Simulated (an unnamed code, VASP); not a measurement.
# Two plane-wave programs on BN

```
CELL_PARAMETERS angstrom
2.55419 0.00000 0.00000
0.00000 4.22347 0.00000
0.00000 0.00000 28.00935
ATOMIC_POSITIONS crystal
B 0.50000 0.96925 0.25811
B 0.00000 0.50541 0.27228
B 0.00000 0.99396 0.32986
B 0.50000 0.50114 0.35486
B 0.50000 0.99799 0.40795
B 0.00000 0.49921 0.43421
B 0.00000 0.99875 0.48681
B 0.50000 0.49875 0.51320
B 0.50000 0.99921 0.56579
B 0.00000 0.49799 0.59205
B 0.00000 0.00115 0.64514
B 0.50000 0.49396 0.67015
B 0.50000 0.00541 0.72772
B 0.00000 0.46925 0.74189
N 0.50000 0.64182 0.25200
N 0.00000 0.13116 0.27292
N 0.00000 0.62475 0.32934
N 0.50000 0.12493 0.35470
N 0.50000 0.62412 0.40807
N 0.00000 0.12431 0.43404
N 0.00000 0.62419 0.48695
N 0.50000 0.12419 0.51305
N 0.50000 0.62431 0.56596
N 0.00000 0.12412 0.59193
N 0.00000 0.62493 0.64530
N 0.50000 0.12475 0.67066
N 0.50000 0.63116 0.72708
N 0.00000 0.14182 0.74800
```

Alike in both runs: functional PBE; k mesh 7 × 4 × 1; occupations gaussian, width 0.03 eV; no spin polarisation.

The unnamed code relaxed the structure, and its values are those at the end. VASP's run is a single point on that final structure, the one shown.

```csv
,VASP,unnamed code
version,VASP 6.6.1,unnamed code
potentials or method,"VASP PAW PBE potentials, release 64 (B, N)","scalar-relativistic, plane waves, PAW"
plane-wave cutoff (eV),520,420
valence electrons in the cell,112,112
```

The unnamed code gave:

| Property | Result |
| --- | --- |
| gap on the k mesh at the Fermi level (eV) | 3.92 |
| least direct gap on the mesh (eV) | 4.73 |
| rms of the force components (eV/Å) | 0.014 |

Estimate VASP's values.

gap on the k mesh at the Fermi level (eV): 3.93; least direct gap on the mesh (eV): 4.72; rms of the force components (eV/Å): 0.015.

With one functional, cell and mesh, what is left measures potentials, basis and numerics.

Time and hardware:

|  | unnamed code | VASP |
| --- | --- | --- |
| wall time | 50 s | not given |
| run on | 4 threads | 1 core |
| processor | Intel Xeon at 2.7 GHz | virtual AMD Turin |
| launch command | `dft run input.yaml --threads 4 --pin off --max-ram 12288MiB --backend cpu --events-out ev --progress --plain --runs-dir out` | `mpirun -np 1 vasp_std > vasp.out` |

Each time is that of a single run on a host shared with other jobs, which can slow it. The unnamed code's time covers its whole relaxation, of 5 steps. The unnamed code was a development build. These times show the scale of the cost.
